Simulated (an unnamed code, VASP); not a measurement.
# One calculation of As, two programs

```
CELL_PARAMETERS angstrom
5.67011 0.00000 0.00000
0.00000 5.67011 0.00000
0.00000 0.00000 3.56312
ATOMIC_POSITIONS crystal
As 0.00000 0.35351 0.50000
As 0.00000 0.64649 0.00000
As 0.35351 0.00000 0.75000
As 0.64649 0.00000 0.25000
```

Alike in both runs: functional PBE; k mesh 8 × 8 × 14; occupations gaussian, width 0.1 eV; no spin polarisation.

The unnamed code relaxed the structure, and its values are those at the end. VASP's run is a single point on that final structure, the one shown.

|  | VASP | unnamed code |
| --- | --- | --- |
| version | VASP 6.6.1 | unnamed code |
| potentials or method | VASP PAW PBE potentials, release 64 (As_d) | scalar-relativistic, plane waves, PAW |
| plane-wave cutoff (eV) | 510 | 420 |
| valence electrons in the cell | 60 | 60 |

The unnamed code gave:

```
gap on the k mesh at the Fermi level (eV) : none
pressure (GPa)                            : 0.0
rms of the force components (eV/Å)        : 0.000
```

Task: Estimate VASP's values.

Result: gap on the k mesh at the Fermi level (eV): none; pressure (GPa): 0.1; rms of the force components (eV/Å): 0.004.

A gap of «none» marks a metal or a gap that the smearing closes. With one functional, cell and mesh, what is left measures potentials, basis and numerics.
